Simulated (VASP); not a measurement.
A run of VASP 6.6.1:

File INCAR:

```
SYSTEM = Ga4As3P
PREC     = Accurate       ! precision mode
ENCUT    = 600            ! plane-wave cutoff, eV
EDIFF    = 1E-6           ! SCF threshold, eV
ISMEAR   = -1             ! smearing method
SIGMA    = 0.02           ! smearing width, eV
LREAL    = .False.        ! projectors in reciprocal space
LASPH    = .True.         ! aspherical terms in the spheres
NELM     = 60             ! most SCF steps
ALGO     = Normal         ! electronic algorithm
ISIF     = 3              ! what is computed and relaxed
LWAVE    = .False.        ! write WAVECAR
LCHARG   = .False.        ! write CHGCAR
GGA      = PE             ! functional
IBRION   = 2              ! ionic algorithm
NSW      = 80             ! ionic steps
EDIFFG   = -0.005         ! ionic threshold
KPAR     = 4
```

The input KPOINTS:

```
regular mesh
0
Gamma
  6 4 4
  0 0 0
```

POSCAR

```
Ga4As3P
1.0
    3.8317776295      0.0000000000      0.0000000000
    0.0000000000      7.6635552589      0.0000000000
    0.0000000000      0.0000000000      5.4189518916
P Ga As
1 4 3
Direct
    0.0000000000      0.0000000000      0.0000000000
    0.5000000000      0.0000000000      0.7500000000
    0.0000000000      0.7500000000      0.2500000000
    0.5000000000      0.5000000000      0.7500000000
    0.0000000000      0.2500000000      0.2500000000
    0.5000000000      0.7500000000      0.5000000000
    0.0000000000      0.5000000000      0.0000000000
    0.5000000000      0.2500000000      0.5000000000
```

Potentials or basis: VASP PAW PBE potentials, release 64 (P, Ga_d, As).

Launch:

```console
$ cat potpaw_PBE.64/P/POTCAR potpaw_PBE.64/Ga_d/POTCAR potpaw_PBE.64/As/POTCAR > POTCAR
$ mpirun -np 4 vasp_std > vasp.out
```

Hardware: 4 MPI ranks on Intel(R) Xeon(R) Platinum 8259CL CPU @ 2.50GHz (Skylake/Cascade Lake), on a shared host.

Task: Estimate the wall time of this run.

Result: Wall time 16 min on 4 MPI ranks on Intel(R) Xeon(R) Platinum 8259CL CPU @ 2.50GHz (Skylake/Cascade Lake), with other jobs on the host, peak memory 0.5 GiB a rank. Counts: scf iterations 148, k points 36, ion steps 27.
